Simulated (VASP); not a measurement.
# Hf2ZrC3 (P4/mmm) in VASP: a series of runs

Hf2ZrC3 is run at these levels: PBE; tasks: single point.

Everything below comes from runs of VASP 6.6.1. Logs are shortened: lines on timing, memory, paths and dates and some standing lists are left out, and cuts for length are marked.

### 1 The cell of the first run

Symmetry: P4/mmm, No. 123, tetragonal system. The conventional cell has a = 4.148 Å, b = 4.148 Å, c = 5.416 Å, α = 90.00°, β = 90.00°, γ = 90.00°. Within 2.8 Å of Zr (site symmetry 4/mmm) lie 6 C at 2.07 to 2.71 Å. Within 3.3 Å of Hf (site symmetry 4mm) lie 8 C at 2.44 to 3.26 Å and 2 Hf at 2.58 to 2.83 Å and 4 Zr at 3.21 Å. Within 2.7 Å of C (site symmetry mmm) lie 2 Zr at 2.07 Å and 4 Hf at 2.44 Å. C (site symmetry 4/mmm) has 2 Zr at 2.71 Å and 8 Hf at 3.26 Å and 8 C at 3.41 Å within 3.6 Å.

The cell was generated, and may not be a known phase.

### 2 Single point, PBE

Contents of INCAR:

```
PREC = Accurate ; ENCUT = 600
EDIFF = 1E-6 ; ISMEAR = 0
SIGMA = 0.2 ; LREAL = F
LASPH = T ; NELM = 120
ALGO = Normal ; ISIF = 2
LWAVE = F ; LCHARG = F
GGA = PE ; NBANDS = 31
GGA_COMPAT = F
```

Contents of KPOINTS:

```
Automatic mesh
0
Gamma
  5 5 2
```

Contents of POSCAR:

```
Hf2ZrC3
1.0
    4.1483833234      0.0000000000      0.0000000000
    0.0000000000      4.1483833234      0.0000000000
    0.0000000000      0.0000000000      5.4157307576
Zr Hf C
1 2 3
Direct
    0.0000000000      0.0000000000      0.0000000000
    0.5000000000      0.5000000000      0.2385085104
    0.5000000000      0.5000000000      0.7614914896
    0.0000000000      0.5000000000      0.0000000000
    0.5000000000      0.0000000000      0.0000000000
    0.0000000000      0.0000000000      0.5000000000
```

Potentials or basis: VASP PAW PBE potentials, release 64 (Zr_sv, Hf_pv, C).

Launch:

```bash
$ cat potpaw_PBE.64/Zr_sv/POTCAR potpaw_PBE.64/Hf_pv/POTCAR potpaw_PBE.64/C/POTCAR > POTCAR
$ mpirun -np 1 vasp_std > vasp.out
```

OUTCAR:

```text
PREC = Accurate
   ENCUT = 600
   EDIFF = 1E-6
   ISMEAR = 0
   LREAL = F
   LASPH = T
   NELM = 120
   ISIF = 2
   GGA = PE

 ion  position               nearest neighbor table
   1  0.000  0.000  0.000-   4 2.07   5 2.07   4 2.07   5 2.07   6 2.71   6 2.71   2 3.21   3 3.21
                             2 3.21   2 3.21   3 3.21   3 3.21   2 3.21   3 3.21
   2  0.500  0.500  0.239-   4 2.44   5 2.44   5 2.44   4 2.44   3 2.58   3 2.83   1 3.21   1 3.21
                             1 3.21   1 3.21
   3  0.500  0.500  0.761-   4 2.44   5 2.44   5 2.44   4 2.44   2 2.58   2 2.83   1 3.21   1 3.21
                             1 3.21   1 3.21
   4  0.000  0.500  0.000-   1 2.07   1 2.07   3 2.44   2 2.44   2 2.44   3 2.44
   5  0.500  0.000  0.000-   1 2.07   1 2.07   3 2.44   2 2.44   3 2.44   2 2.44
   6  0.000  0.000  0.500-   1 2.71   1 2.71

  LATTYP: Found a simple tetragonal cell.
 ALAT       =     4.1483833234
 C/A-ratio  =     1.3055039362

  Lattice vectors:

 A1 = (   4.1483833234,   0.0000000000,   0.0000000000)
 A2 = (   0.0000000000,   4.1483833234,   0.0000000000)
 A3 = (   0.0000000000,   0.0000000000,   5.4157307576)

Analysis of symmetry for initial positions (statically):
=====================================================================
 Subroutine PRICEL returns:
 Original cell was already a primitive cell.

 Routine SETGRP: Setting up the symmetry group for a
 simple tetragonal supercell.

 Subroutine GETGRP returns: Found 16 space group operations
 (whereof 16 operations were pure point group operations)
 out of a pool of 16 trial point group operations.

The static configuration has the point symmetry D_4h.

Analysis of symmetry for dynamics (positions and initial velocities):
=====================================================================
 Subroutine PRICEL returns:
 Original cell was already a primitive cell.

 Routine SETGRP: Setting up the symmetry group for a
 simple tetragonal supercell.

 Subroutine GETGRP returns: Found 16 space group operations
 (whereof 16 operations were pure point group operations)
 out of a pool of 16 trial point group operations.

The dynamic configuration has the point symmetry D_4h.

 Subroutine INISYM returns: Found 16 space group operations
 (whereof 16 operations are pure point group operations),
 and found     1 'primitive' translations

----------------------------------------------------------------------------------------

                                     Primitive cell

  volume of cell :      93.1998

  direct lattice vectors                    reciprocal lattice vectors
     4.148383323  0.000000000  0.000000000     0.241057762  0.000000000  0.000000000
     0.000000000  4.148383323  0.000000000     0.000000000  0.241057762  0.000000000
     0.000000000  0.000000000  5.415730758     0.000000000  0.000000000  0.184647289

  length of vectors
     4.148383323  4.148383323  5.415730758     0.241057762  0.241057762  0.184647289

  position of ions in fractional coordinates (direct lattice)
     0.000000000  0.000000000  0.000000000
     0.500000000  0.500000000  0.238508510
     0.500000000  0.500000000  0.761491490
     0.000000000  0.500000000  0.000000000
     0.500000000  0.000000000  0.000000000
     0.000000000  0.000000000  0.500000000

  ion indices of the primitive-cell ions
   primitive index   ion index
                 1           1
                 2           2
                 3           3
                 4           4
                 5           5
                 6           6

----------------------------------------------------------------------------------------

 KPOINTS: Automatic mesh

Automatic generation of k-mesh.
 Grid dimensions read from file:
 generate k-points for:    5    5    2

 Generating k-lattice:

  Cartesian coordinates                     Fractional coordinates (reciprocal lattice)
     0.048211552  0.000000000  0.000000000     0.200000000  0.000000000  0.000000000
     0.000000000  0.048211552  0.000000000     0.000000000  0.200000000  0.000000000
     0.000000000  0.000000000  0.092323644     0.000000000  0.000000000  0.500000000

  Length of vectors
     0.048211552  0.048211552  0.092323644

  Shift w.r.t. Gamma in fractional coordinates (k-lattice)
     0.000000000  0.000000000  0.000000000

 Subroutine IBZKPT returns following result:
 ===========================================

 Found     12 irreducible k-points:

 Following reciprocal coordinates:
            Coordinates               Weight
  0.000000  0.000000  0.000000      1.000000
  0.200000  0.000000  0.000000      4.000000
  0.400000  0.000000  0.000000      4.000000
  0.200000  0.200000  0.000000      4.000000
  0.400000  0.200000  0.000000      8.000000
  0.400000  0.400000  0.000000      4.000000
  0.000000  0.000000  0.500000      1.000000
  0.200000  0.000000  0.500000      4.000000
  0.400000  0.000000  0.500000      4.000000
  0.200000  0.200000  0.500000      4.000000
  0.400000  0.200000  0.500000      8.000000
  0.400000  0.400000  0.500000      4.000000
   k-points           NKPTS =     12   k-points in BZ     NKDIM =     12   number of bands    NBANDS=     31
   number of dos      NEDOS =    301   number of ions     NIONS =      6
   total plane-waves  NPLWV =  62208
   dimension x,y,z NGX =    36 NGY =   36 NGZ =   48
   dimension x,y,z NGXF=    72 NGYF=   72 NGZF=   96
   ions per type =               1   2   3
   NGX,Y,Z   is equivalent  to a cutoff of  14.43, 14.43, 14.73 a.u.
   NGXF,Y,Z  is equivalent  to a cutoff of  28.85, 28.85, 29.47 a.u.
 SYSTEM =  unknown system
   PREC   = accura    normal or accurate (medium, high low for compatibility)
   ISTART =      0    job   : 0-new  1-cont  2-samecut
   ICHARG =      2    charge: 1-file 2-atom 10-const
   ISPIN  =      1    spin polarized calculation?
   LNONCOLLINEAR =      F non collinear calculations
   LSORBIT =      F    spin-orbit coupling
   LASPH  =      T    aspherical Exc in radial PAW
   ENCUT  =  600.0 eV  44.10 Ry    6.64 a.u.   8.29  8.29 10.82*2*pi/ulx,y,z
   NELM   =    120;   NELMIN=  2; NELMDL= -5     # of ELM steps
   EDIFF  = 0.1E-05   stopping-criterion for ELM
   LREAL  =      F    real-space projection
   EDIFFG = 0.1E-04   stopping-criterion for IOM
   NSW    =      0    number of steps for IOM
   IBRION =     -1    ionic relax: 0-MD 1-quasi-New 2-CG
   NFREE  =      0    steps in history (QN), initial steepest desc. (CG)
   ISIF   =      2    stress and relaxation
   ISYM   =      2    0-nonsym 1-usesym 2-fastsym
   POTIM  = 0.5000    time-step for ionic-motion
   TEBEG  =    0.0;   TEEND  =   0.0 temperature during run
   PSTRESS=    0.0 pullay stress
   NELECT =      44.0000    total number of electrons
   NUPDOWN=      -1.0000    fix difference up-down
   EMIN   =  10.00;   EMAX   =-10.00  energy-range for DOS
   EFERMI =   0.00;   METHOD = LEGACY
   ISMEAR =     0;   SIGMA  =   0.20  broadening in eV -4-tet -1-fermi 0-gaus
   EFERMI_NEDOS =   21; number of points for ismear=-14 and -15
   IALGO  =     38    algorithm
   IMIX   =      4    mixing-type and parameters
     AMIX     =   0.40;   BMIX     =  1.00
     AMIX_MAG =   1.60;   BMIX_MAG =  1.00
  volume/ion in A,a.u.               =      15.53       104.82
  Fermi-wavevector in a.u.,A,eV,Ry     =   1.274738  2.408905 22.108866  1.624956
  Thomas-Fermi vector in A             =   2.407489
   LORBIT       =      0    0 simple, 1 ext, 2 COOP (PROOUT), +10 PAW based schemes
   GGA     = PE    functional components
   LHFCALC =     F    Hartree Fock is set to
   AEXX    =    0.0000 exact exchange contribution
   IVDW    =     0    specifies the selected vdW correction
   LEPSILON=     F    determine dielectric tensor
   LRPA    =     F    only Hartree local field effects (RPA)
 non-spin polarized calculation
 Gauss-broadening in eV      SIGMA  =   0.20
  energy-cutoff  :      600.00
  volume of cell :       93.20
 maximum number of plane-waves:      3136
 NGX is ok and might be reduce to    36

 number of electron      44.0000003 magnetization

 Free energy of the ion-electron system (eV)
  ---------------------------------------------------
  ext. energy  EPLUGINS =         0.00000000
  ---------------------------------------------------
  free energy    TOTEN  =       -51.73232645 eV

  energy without entropy =      -51.70058091  energy(sigma->0) =      -51.71645368

 E-fermi :   5.3429     XC(G=0): -11.0890

 val. band max:        5.3072051476   @ k =   0.2000   0.2000   0.0000
 cond. band min:       5.4019350443   @ k =   0.2000   0.0000   0.0000
 fundamental gap:      0.0947298967
 Fermi energy:         5.3429012059

 k-point     1 :       0.0000    0.0000    0.0000
  band No.  band energies     occupation
      1     -42.1558      2.00000
      2     -26.5832      2.00000
      3     -25.5899      2.00000
      4     -25.5899      2.00000
      5     -25.3451      2.00000
      6     -25.3451      2.00000
[... 23 lines left out ...]
     30       9.8611      0.00000
     31       9.8956      0.00000

 k-point     2 :       0.2000    0.0000    0.0000
  band No.  band energies     occupation
      1     -42.1554      2.00000
      2     -26.5841      2.00000
      3     -25.5982      2.00000
      4     -25.5865      2.00000
      5     -25.3556      2.00000
      6     -25.3445      2.00000
[... 23 lines left out ...]
     30       9.4413      0.00000
     31       9.6462      0.00000

 k-point     3 :       0.4000    0.0000    0.0000
  band No.  band energies     occupation
      1     -42.1548      2.00000
      2     -26.5856      2.00000
      3     -25.6114      2.00000
      4     -25.5809      2.00000
      5     -25.3725      2.00000
      6     -25.3434      2.00000
[... 23 lines left out ...]
     30       9.9649      0.00000
     31      10.6152      0.00000

 k-point     4 :       0.2000    0.2000    0.0000
  band No.  band energies     occupation
      1     -42.1550      2.00000
      2     -26.5837      2.00000
      3     -25.6039      2.00000
      4     -25.5921      2.00000
      5     -25.3554      2.00000
      6     -25.3535      2.00000
[... 23 lines left out ...]
     30       9.8928      0.00000
     31       9.9725      0.00000

 k-point     5 :       0.4000    0.2000    0.0000
  band No.  band energies     occupation
      1     -42.1542      2.00000
      2     -26.5830      2.00000
      3     -25.6172      2.00000
      4     -25.5970      2.00000
      5     -25.3706      2.00000
      6     -25.3526      2.00000
[... 23 lines left out ...]
     30      10.0148      0.00000
     31      10.5628      0.00000

 k-point     6 :       0.4000    0.4000    0.0000
  band No.  band energies     occupation
      1     -42.1532      2.00000
      2     -26.5786      2.00000
      3     -25.6270      2.00000
      4     -25.6225      2.00000
      5     -25.3678      2.00000
      6     -25.3671      2.00000
[... 23 lines left out ...]
     30       9.6621      0.00000
     31      10.2937      0.00000

 k-point     7 :       0.0000    0.0000    0.5000
  band No.  band energies     occupation
      1     -42.1558      2.00000
      2     -26.0681      2.00000
      3     -25.5281      2.00000
      4     -25.5281      2.00000
      5     -25.4272      2.00000
      6     -25.4096      2.00000
[... 23 lines left out ...]
     30       9.5358      0.00000
     31       9.5358      0.00000

 k-point     8 :       0.2000    0.0000    0.5000
  band No.  band energies     occupation
      1     -42.1554      2.00000
      2     -26.0696      2.00000
      3     -25.5356      2.00000
      4     -25.5247      2.00000
      5     -25.4264      2.00000
      6     -25.4208      2.00000
[... 23 lines left out ...]
     30       9.2721      0.00000
     31       9.4522      0.00000

 k-point     9 :       0.4000    0.0000    0.5000
  band No.  band energies     occupation
      1     -42.1548      2.00000
      2     -26.0721      2.00000
      3     -25.5476      2.00000
      4     -25.5191      2.00000
      5     -25.4390      2.00000
      6     -25.4247      2.00000
[... 23 lines left out ...]
     30       8.9574      0.00000
     31       9.8724      0.00000

 k-point    10 :       0.2000    0.2000    0.5000
  band No.  band energies     occupation
      1     -42.1549      2.00000
      2     -26.0695      2.00000
      3     -25.5415      2.00000
      4     -25.5295      2.00000
      5     -25.4255      2.00000
      6     -25.4204      2.00000
[... 23 lines left out ...]
     30       9.8622      0.00000
     31       9.8855      0.00000

 k-point    11 :       0.4000    0.2000    0.5000
  band No.  band energies     occupation
      1     -42.1542      2.00000
      2     -26.0693      2.00000
      3     -25.5537      2.00000
      4     -25.5346      2.00000
      5     -25.4369      2.00000
      6     -25.4239      2.00000
[... 23 lines left out ...]
     30       9.2630      0.00000
     31       9.9420      0.00000

 k-point    12 :       0.4000    0.4000    0.5000
  band No.  band energies     occupation
      1     -42.1532      2.00000
      2     -26.0646      2.00000
      3     -25.5639      2.00000
      4     -25.5593      2.00000
      5     -25.4339      2.00000
      6     -25.4332      2.00000
[... 23 lines left out ...]
     30       9.3256      0.00000
     31       9.6263      0.00000

------------------------ aborting loop because EDIFF is reached ----------------------------------------

  FORCE on cell =-STRESS in cart. coord.  units (eV):
  Direction    XX          YY          ZZ          XY          YZ          ZX
  --------------------------------------------------------------------------------------
  -------------------------------------------------------------------------------------
  Total       -0.2581589     -0.2581589     -0.4794505      0.0000000      0.0000000      0.0000000
  in kB       -4.4379541     -4.4379541     -8.2421310      0.0000000      0.0000000      0.0000000
  external PRESSURE =      -5.7060130 kB  Pullay stress =       0.0000000 kB

 VOLUME and BASIS-vectors are now :
 -----------------------------------------------------------------------------
  energy-cutoff  :      600.00
  volume of cell :       93.20
      direct lattice vectors                 reciprocal lattice vectors
     4.148383323  0.000000000  0.000000000     0.241057762  0.000000000  0.000000000
     0.000000000  4.148383323  0.000000000     0.000000000  0.241057762  0.000000000
     0.000000000  0.000000000  5.415730758     0.000000000  0.000000000  0.184647289

 POSITION                                       TOTAL-FORCE (eV/Angst)
 -----------------------------------------------------------------------------------
      0.00000      0.00000      0.00000        -0.000000      0.000000      0.000000
      2.07419      2.07419      1.29170         0.000000      0.000000     -0.125825
      2.07419      2.07419      4.12403         0.000000     -0.000000      0.125825
      0.00000      2.07419      0.00000        -0.000000      0.000000      0.000000
      2.07419      0.00000      0.00000        -0.000000      0.000000      0.000000
      0.00000      0.00000      2.70787        -0.000000      0.000000      0.000000
 -----------------------------------------------------------------------------------
    total drift:                                0.000000      0.000000     -0.000000

  FREE ENERGIE OF THE ION-ELECTRON SYSTEM (eV)
  ---------------------------------------------------
  free  energy   TOTEN  =       -51.7323264491 eV

  energy  without entropy=      -51.7005809069  energy(sigma->0) =      -51.71645368
```

Run time: 38 s. Hardware: 1 thread of Intel Xeon (Emerald Rapids), shared host; peak memory 0.25 GiB.

What came out:

* Free energy: -51.7323 eV
* Pressure: -0.6 GPa
* Largest force: 0.126 eV/Å
* Band gap on the k mesh: zero (bands 22 and 23 overlap by 1.80 eV)

Forces on the atoms (eV/Å):
```
Zr   0.000  0.000  0.000
Hf   0.000  0.000 -0.126
Hf   0.000  0.000  0.126
C    0.000  0.000  0.000
C    0.000  0.000  0.000
C    0.000  0.000  0.000
```

Levels at points of the mesh, in eV from the Fermi level:
```csv
k point,band 18,band 19,band 20,band 21,band 22,band 23,band 24,band 25,band 26,band 27
"(0.00, 0.00, 0.00)",-2.28,-0.63,-0.28,-0.28,0.95,1.74,1.74,1.74,1.74,1.89
"(0.00, 0.00, 0.50)",-2.28,-0.62,-0.62,-0.50,0.74,1.42,1.45,1.45,1.91,1.91
```

Caveat: the k points lie up to 0.58 Å⁻¹ apart, too coarse for converged energies and pressures of a metal; spin-orbit coupling is left out, which moves the levels of the heavy elements.

(Continued in part 2 of 2.)

The gap in the log of VASP goes by the Fermi energy; the results here count the filled bands.